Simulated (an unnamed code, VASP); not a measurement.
# Two plane-wave programs on Si2Ag

```
Si Ag
1.0
     0.00000    0.00000    4.40552
     4.11715   -4.11809    0.00000
     8.23429    8.23619    0.00000
Si Ag
8 4
Direct
  0.50000 0.00002 0.14345
  0.50000 0.00002 0.64345
  0.50000 0.99998 0.35655
  0.50000 0.99998 0.85655
  0.50000 0.28690 0.00001
  0.50000 0.28690 0.50001
  0.50000 0.71310 0.49999
  0.50000 0.71310 0.99999
  0.00000 0.00000 0.25000
  0.00000 0.00000 0.75000
  0.00000 0.50000 0.00000
  0.00000 0.50000 0.50000
```

Alike in both runs: task single point; functional PBE; k mesh 6 × 4 × 2; occupations gaussian, width 0.2 eV; no spin polarisation.

|  | VASP | unnamed code |
| --- | --- | --- |
| version | VASP 6.6.1 | unnamed code |
| potentials or method | VASP PAW PBE potentials, release 64 (Si, Ag) | scalar-relativistic, plane waves, PAW |
| plane-wave cutoff (eV) | 520 | 420 |
| valence electrons in the cell | 76 | 108 |

```csv
,VASP,unnamed code,unnamed code less VASP
gap on the k mesh at the Fermi level (eV),none,none,-
pressure (GPa),-0.1,0.0,+0.04
"traceless stress, the component that is largest in VASP (GPa)",-0.08,-0.15,-0.070
```

A gap of «none» marks a metal or a gap that the smearing closes. VASP's potentials hold 76 valence electrons a cell and the unnamed code's 108, so a difference there can come from the potentials and not from the codes.

Run times:

- unnamed code: 31 s of wall time on 1 thread of an Arm Neoverse V1, started by `dft run input.yaml --threads 1 --pin off --max-ram 2560MiB --backend cpu --events-out ev --progress --plain --runs-dir out`.

Each time is that of a single run on a shared host, so it is rough. A run may also have computed things that aren't shown. The unnamed code was a development build. These times show the scale of the cost.
